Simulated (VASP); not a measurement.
Input of a VASP 6.6.1 run:

Contents of INCAR:

```
SYSTEM = CdS
PREC = Accurate ; ENCUT = 400
EDIFF = 1E-6 ; ISMEAR = 0
SIGMA = 0.02 ; LREAL = .False.
LASPH = .True. ; NELM = 120
ALGO = Normal ; ISIF = 2
LWAVE = .False. ; LCHARG = .True.
LDIPOL = .True. ; IDIPOL = 3
DIPOL = 0.5 0.5 0.500 ; GGA = PE
IVDW = 12 ; LELF = .True.
LVHAR = .True. ; LVACPOTAV = .True.
NBANDS = 16 ; GGA_COMPAT = .False.
NELMDL = -8
```

File KPOINTS:

```
regular mesh
0
Gamma
  9 9 1
  0 0 0
```

File POSCAR:

```
CdS
1.0
    4.0616332486      0.0000000000      0.0000000000
   -2.0308166243      3.5174775741      0.0000000000
    0.0000000000      0.0000000000     28.0000000000
Cd S
1 1
Direct
    0.3333333333      0.6666666667      0.5077378237
    0.6666666667      0.3333333333      0.4922621763
```

Potentials or basis: VASP PAW PBE potentials, release 64 (Cd, S).

Command:

```bash
$ cat potpaw_PBE.64/Cd/POTCAR potpaw_PBE.64/S/POTCAR > POTCAR
$ mpirun -np 1 vasp_std > vasp.out
```

(1) Predict the largest force.

(2) Estimate the band gap on the k mesh.

(3) Estimate the dispersion energy per atom.

Answers

(1) 0.038 eV/Å.

(2) 1.91 eV.

(3) -0.144 eV.

Caveat: the cell differs from its parent crystal (biaxial strain -0.040, then relaxed in part).

The PBE+D3(BJ) single point behind this (2 atoms in its input) took 2.6 min on one MPI rank of Intel Xeon (Emerald Rapids). The host was shared with other jobs.
